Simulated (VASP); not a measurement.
# InGaAs2 (R3m) in VASP: relaxation of cell and atoms with PBEsol

Aim: the relaxation of cell and atoms of InGaAs2 with PBEsol.

Program: VASP 6.6.1. These are calculated values, not measurements. Logs are shortened: lines on timing, memory, paths and dates and some standing lists are left out, and cuts for length are marked.

## 1. The cell of the first run

The structure is trigonal, space group R3m (No. 160). The conventional cell has a = 4.229 Å, b = 4.229 Å, c = 20.702 Å, α = 90.00°, β = 90.00°, γ = 120.00°. Within 3.5 Å of In (site symmetry 3m) lie 4 As at 2.62 to 2.68 Å. Within 3.3 Å of Ga (site symmetry 3m) lie 4 As at 2.48 to 2.56 Å. As (site symmetry 3m) has 1 Ga at 2.48 Å and 3 In at 2.62 Å within 3.3 Å. As (site symmetry 3m) has 3 Ga at 2.56 Å and 1 In at 2.68 Å within 3.4 Å.

## 2. Relaxation of cell and atoms, PBEsol

Contents of INCAR:

```
PREC = Accurate
ENCUT = 600
EDIFF = 1E-7
ISMEAR = 0
SIGMA = 0.1
LREAL = F
LASPH = T
NELM = 100
ALGO = Normal
ISIF = 3
LWAVE = F
LCHARG = F
GGA = PS
IBRION = 2
NSW = 100
EDIFFG = -0.005
```

Contents of KPOINTS:

```
regular mesh
0
Gamma
  12 12 12
```

Contents of POSCAR:

```
InGaAs2
1.0
    2.1144150349      1.2207580896      6.9005105933
   -2.1144150349      1.2207580896      6.9005105933
    0.0000000000     -2.4415161791      6.9005105933
In Ga As
1 1 2
Direct
    0.6248580000      0.6248580000      0.6248580000
    0.1247890000      0.1247890000      0.1247890000
    0.0047500000      0.0047500000      0.0047500000
    0.4956040000      0.4956040000      0.4956040000
```

Potentials or basis: VASP PAW PBE potentials, release 64 (In_d, Ga_d, As).

Command:

```bash
$ cat potpaw_PBE.64/In_d/POTCAR potpaw_PBE.64/Ga_d/POTCAR potpaw_PBE.64/As/POTCAR > POTCAR
$ mpirun -np 1 vasp_std > vasp.out
```

OUTCAR:

```text
PREC = Accurate
   ENCUT = 600
   EDIFF = 1E-7
   ISMEAR = 0
   LREAL = F
   LASPH = T
   NELM = 100
   ISIF = 3
   GGA = PS
   IBRION = 2
   NSW = 100
   EDIFFG = -0.005

 ion  position               nearest neighbor table
   1  0.625  0.625  0.625-   3 2.62   3 2.62   3 2.62   4 2.68
   2  0.125  0.125  0.125-   3 2.48   4 2.56   4 2.56   4 2.56
   3  0.005  0.005  0.005-   2 2.48   1 2.62   1 2.62   1 2.62
   4  0.496  0.496  0.496-   2 2.56   2 2.56   2 2.56   1 2.68

  LATTYP: Found a trigonal (rhomboedric) cell.
 ALAT       =     7.3197027058
 COS(alpha) =     0.8331125850

  Lattice vectors:

 A1 = (   2.1144150349,   1.2207580896,   6.9005105933)
 A2 = (  -2.1144150349,   1.2207580896,   6.9005105933)
 A3 = (   0.0000000000,  -2.4415161791,   6.9005105933)

Analysis of symmetry for initial positions (statically):
=====================================================================
 Subroutine PRICEL returns:
 Original cell was already a primitive cell.

 Routine SETGRP: Setting up the symmetry group for a
 trigonal (rhombohedral) supercell.

 Subroutine GETGRP returns: Found  6 space group operations
 (whereof  6 operations were pure point group operations)
 out of a pool of 12 trial point group operations.

The static configuration has the point symmetry C_3v.

Analysis of symmetry for dynamics (positions and initial velocities):
=====================================================================
 Subroutine PRICEL returns:
 Original cell was already a primitive cell.

 Routine SETGRP: Setting up the symmetry group for a
 trigonal (rhombohedral) supercell.

 Subroutine GETGRP returns: Found  6 space group operations
 (whereof  6 operations were pure point group operations)
 out of a pool of 12 trial point group operations.

The dynamic configuration has the point symmetry C_3v.

 Subroutine INISYM returns: Found  6 space group operations
 (whereof  6 operations are pure point group operations),
 and found     1 'primitive' translations

----------------------------------------------------------------------------------------

                                     Primitive cell

  volume of cell :     106.8691

  direct lattice vectors                    reciprocal lattice vectors
[... 96 lines left out ...]
   NFREE  =      1    steps in history (QN), initial steepest desc. (CG)
   ISIF   =      3    stress and relaxation
   ISYM   =      2    0-nonsym 1-usesym 2-fastsym
   POTIM  = 0.5000    time-step for ionic-motion
   TEBEG  =    0.0;   TEEND  =   0.0 temperature during run
   PSTRESS=    0.0 pullay stress
   NELECT =      36.0000    total number of electrons
   NUPDOWN=      -1.0000    fix difference up-down
   EMIN   =  10.00;   EMAX   =-10.00  energy-range for DOS
   EFERMI =   0.00;   METHOD = LEGACY
   ISMEAR =     0;   SIGMA  =   0.10  broadening in eV -4-tet -1-fermi 0-gaus
   EFERMI_NEDOS =   21; number of points for ismear=-14 and -15
   IALGO  =     38    algorithm
   IMIX   =      4    mixing-type and parameters
     AMIX     =   0.40;   BMIX     =  1.00
     AMIX_MAG =   1.60;   BMIX_MAG =  1.00
  volume/ion in A,a.u.               =      26.72       180.30
  Fermi-wavevector in a.u.,A,eV,Ry     =   1.139090  2.152569 17.653928  1.297527
  Thomas-Fermi vector in A             =   2.275794
   LORBIT       =      0    0 simple, 1 ext, 2 COOP (PROOUT), +10 PAW based schemes
   GGA     = PS    functional components
   LHFCALC =     F    Hartree Fock is set to
   AEXX    =    0.0000 exact exchange contribution
   IVDW    =     0    specifies the selected vdW correction
   LEPSILON=     F    determine dielectric tensor
   LRPA    =     F    only Hartree local field effects (RPA)
 conjugate gradient relaxation of ions
 non-spin polarized calculation
 Gauss-broadening in eV      SIGMA  =   0.10
  energy-cutoff  :      600.00
  volume of cell :      106.87
 maximum number of plane-waves:      3606
   NGX = 29   NGY = 29   NGZ = 29

--------------------------------------- Ionic step        1  -------------------------------------------

 number of electron      35.9999997 magnetization

 Free energy of the ion-electron system (eV)
  ---------------------------------------------------
  ext. energy  EPLUGINS =         0.00000000
  ---------------------------------------------------
  free energy    TOTEN  =       -17.42422588 eV

  energy without entropy =      -17.42392994  energy(sigma->0) =      -17.42407791

------------------------ aborting loop because EDIFF is reached ----------------------------------------

  FORCE on cell =-STRESS in cart. coord.  units (eV):
  Direction    XX          YY          ZZ          XY          YZ          ZX
  --------------------------------------------------------------------------------------
  -------------------------------------------------------------------------------------
  Total       -1.7577656     -1.7577656     -1.6433038      0.0000000     -0.0000000      0.0000000
  in kB      -26.3523425    -26.3523425    -24.6363362      0.0000000     -0.0000000      0.0000000
  external PRESSURE =     -25.7803404 kB  Pullay stress =       0.0000000 kB
[... 253 lines left out ...]
--------------------------------------- Ionic step        8  -------------------------------------------

 number of electron      36.0000004 magnetization

 Free energy of the ion-electron system (eV)
  ---------------------------------------------------
  ext. energy  EPLUGINS =         0.00000000
  ---------------------------------------------------
  free energy    TOTEN  =       -17.46698507 eV

  energy without entropy =      -17.46676281  energy(sigma->0) =      -17.46687394

 E-fermi :   4.1418     XC(G=0):  -9.4521

 val. band max:        4.0831933678   @ k =   0.0000   0.0000   0.0000
 cond. band min:       4.2215166755   @ k =   0.0833   0.0833   0.0833
 fundamental gap:      0.1383233077
 Fermi energy:         4.1418255579

 k-point     1 :       0.0000    0.0000    0.0000
  band No.  band energies     occupation
      1     -10.8669      2.00000
      2     -10.8103      2.00000
      3     -10.8103      2.00000
      4     -10.7574      2.00000
      5     -10.7574      2.00000
      6     -10.3343      2.00000
[... 589 lines left out ...]
     21       7.8277      0.00000
     22       8.2632      0.00000

 [... further k-points ...]

------------------------ aborting loop because EDIFF is reached ----------------------------------------

  FORCE on cell =-STRESS in cart. coord.  units (eV):
  Direction    XX          YY          ZZ          XY          YZ          ZX
  --------------------------------------------------------------------------------------
  -------------------------------------------------------------------------------------
  Total       -0.0034002     -0.0034002      0.0151421      0.0000000      0.0000000      0.0000000
  in kB       -0.0534870     -0.0534870      0.2381915      0.0000000      0.0000000      0.0000000
  external PRESSURE =       0.0437392 kB  Pullay stress =       0.0000000 kB
[... 19 lines left out ...]
  FREE ENERGIE OF THE ION-ELECTRON SYSTEM (eV)
  ---------------------------------------------------
  free  energy   TOTEN  =       -17.4669850667 eV

  energy  without entropy=      -17.4667628058  energy(sigma->0) =      -17.46687394

 reached required accuracy - stopping structural energy minimisation
```

OSZICAR:

```text
N       E                     dE             d eps       ncg     rms          rms(c)
DAV:   1     0.271469270375E+03    0.27147E+03   -0.18711E+04  8322   0.224E+03
DAV:   2     0.127517086904E+02   -0.25872E+03   -0.25424E+03  8634   0.476E+02
DAV:   3    -0.167823943236E+02   -0.29534E+02   -0.29131E+02 10142   0.148E+02
DAV:   4    -0.178574670953E+02   -0.10751E+01   -0.10727E+01 10012   0.296E+01
[... 73 lines left out ...]
DAV:   2    -0.174670009435E+02    0.54043E-04   -0.24741E-04 10420   0.258E-01    0.225E-02
DAV:   3    -0.174669869253E+02    0.14018E-04   -0.38688E-05 10592   0.974E-02    0.714E-03
DAV:   4    -0.174669857098E+02    0.12155E-05   -0.52544E-06  9612   0.239E-02    0.494E-03
DAV:   5    -0.174669851316E+02    0.57825E-06   -0.48861E-07  9644   0.115E-02    0.116E-03
DAV:   6    -0.174669850667E+02    0.64894E-07   -0.12426E-07  5204   0.582E-03
   8 F= -.17466985E+02 E0= -.17466874E+02  d E =-.366393E-04
```

Wall time 2.1 h (1 thread of Intel Xeon Platinum 8259CL at 2.50GHz (Skylake/Cascade Lake), shared host); peak memory 1 GiB.

Results:

| Quantity | Value |
| --- | --- |
| Free energy | -17.4670 eV |
| Relaxed volume | 25.46 Å³/atom |
| Relaxed cell | a = 7.220 Å, b = 7.220 Å, c = 7.220 Å, α = 33.46°, β = 33.46°, γ = 33.46° |
| Space group after relaxing (to 0.1 Å) | R3m (No. 160) |
| Energy gained by relaxing | 10.7 meV/atom |
| Ionic steps | 8 |
| Pressure after relaxing | 0.0 GPa |
| Largest force after relaxing | 0.004 eV/Å |
| Band gap on the k mesh | zero (filled and empty bands touch) |

Forces in eV/Å, atoms in the order of the input:
```
In   0.000  0.000 -0.001
Ga   0.000  0.000 -0.004
As   0.000  0.000  0.000
As   0.000  0.000  0.004
```

The path:
| step | energy change (eV) | largest force (eV/Å) | pressure (GPa) | volume (Å³) |
| --- | --- | --- | --- | --- |
| 1 | 0.0000 | 0.0407 | -2.58 | 106.87 |
| 2 | -0.0370 | 0.1002 | 1.00 | 100.36 |
| 3 | -0.0417 | 0.0791 | 0.02 | 101.93 |
| 4 | -0.0417 | 0.0780 | -0.05 | 102.02 |
| 5 | -0.0424 | 0.0520 | -0.05 | 101.99 |
| 6 | -0.0427 | 0.0164 | -0.05 | 101.95 |
| 7 | -0.0427 | 0.0076 | 0.03 | 101.80 |
| 8 | -0.0428 | 0.0042 | 0.00 | 101.85 |

Final structure:
```xyz
4
Lattice="2.0780 1.1997 6.8091 -2.0780 1.1997 6.8091 0.0000 -2.3995 6.8091" Properties=species:S:1:pos:R:3 pbc="T T T"
In    0.0000    0.0000   12.7538
Ga    0.0000    0.0000    2.5542
As    0.0000    0.0000    0.1073
As    0.0000    0.0000   10.1189
```

Caveat: semilocal functionals underestimate gaps, so a narrow gap can read as zero; the PAW data sets were made with another functional, which shifts forces and pressure a little; spin-orbit coupling is left out, which moves the levels of the heavy elements.
